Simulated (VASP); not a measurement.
## ZnO: relaxation of cell and atoms with PBE

ZnO:

```
CELL_PARAMETERS angstrom
0.00000 0.00000 5.29323
6.55878 0.00000 0.00000
-3.27939 5.68007 0.00000
ATOMIC_POSITIONS crystal
Zn 0.50060 0.33333 0.16667
Zn 0.50060 0.33333 0.66667
Zn 0.50060 0.83333 0.16667
Zn 0.50060 0.83333 0.66667
Zn 0.00060 0.16667 0.33333
Zn 0.00060 0.16667 0.83333
Zn 0.00060 0.66667 0.33333
Zn 0.00060 0.66667 0.83333
O 0.87971 0.33333 0.16667
O 0.87971 0.33333 0.66667
O 0.87971 0.83333 0.16667
O 0.87971 0.83333 0.66667
O 0.37971 0.16667 0.33333
O 0.37971 0.16667 0.83333
O 0.37971 0.66667 0.33333
O 0.37971 0.66667 0.83333
```

```json
{
 "Program": "VASP 6.6.1",
 "Task": "relaxation of cell and atoms",
 "Functional": "PBE",
 "Potentials or basis": "VASP PAW PBE potentials, release 64 (Zn, O)",
 "Cutoff": "600 eV",
 "k mesh": "6 × 6 × 6",
 "Occupations": "gaussian, width 0.1 eV",
 "Spin": "no spin polarisation",
 "Dipole correction": "no",
 "Further INCAR settings": "LREAL = Auto; ALGO = Normal; EDIFF = 1e-06; IBRION = 2; EDIFFG = -0.015; NSW = 80; ISIF = 3"
}
```

The relaxed volume is 12.40 Å³/atom, the relaxed cell is a = 5.303 Å, b = 6.571 Å, c = 6.571 Å, α = 120.00°, β = 90.00°, γ = 90.00° and the space group after relaxing (to 0.1 Å) is P6_3mc (No. 186). The energy gained by relaxing is 0.2 meV/atom, the ionic steps are 3 and the pressure after relaxing is 0.0 GPa. The band gap on the k mesh is 0.72 eV.

The path:
| step | energy change (eV) | largest force (eV/Å) | pressure (GPa) | volume (Å³) |
| --- | --- | --- | --- | --- |
| 1 | 0.0000 | 0.0021 | 0.74 | 197.20 |
| 2 | -0.0021 | 0.0004 | -0.33 | 198.83 |
| 3 | -0.0026 | 0.0008 | -0.01 | 198.33 |

Final structure:
```
Zn O
1.0
     0.00000    0.00000    5.30322
     6.57140    0.00000    0.00000
    -3.28570    5.69100    0.00000
Zn O
8 8
Cartesian
  1.6429 0.9485 2.6549
  0.0000 3.7940 2.6549
  4.9286 0.9485 2.6549
  3.2857 3.7940 2.6549
  0.0000 1.8970 0.0033
  -1.6429 4.7425 0.0033
  3.2857 1.8970 0.0033
  1.6428 4.7425 0.0033
  1.6429 0.9485 4.6652
  0.0000 3.7940 4.6652
  4.9286 0.9485 4.6652
  3.2857 3.7940 4.6652
  0.0000 1.8970 2.0136
  -1.6429 4.7425 2.0136
  3.2857 1.8970 2.0136
  1.6428 4.7425 2.0136
```

Levels at points of the mesh, in eV from the valence-band top:
```tsv
k point	band 69	band 70	band 71	band 72	band 73	band 74	band 75	band 76
(0.00, 0.00, 0.00)	-0.75	-0.08	0.00	0.00	0.72	5.07	5.60	5.60
(0.50, 0.00, 0.00)	-0.37	-0.37	-0.37	-0.37	3.35	3.35	5.63	5.63
(0.00, 0.50, 0.00)	-0.48	-0.48	-0.37	-0.37	3.16	3.16	5.71	5.71
(0.50, 0.50, 0.00)	-0.88	-0.88	-0.88	-0.88	4.66	4.66	4.66	4.66
```

Wall time 15 min on 4 MPI ranks on Oxide Virtual Turin-like Processor (shared host), peak memory 0.58 GiB a rank.

Caveat: semilocal functionals underestimate gaps, and a narrow one can read as zero.
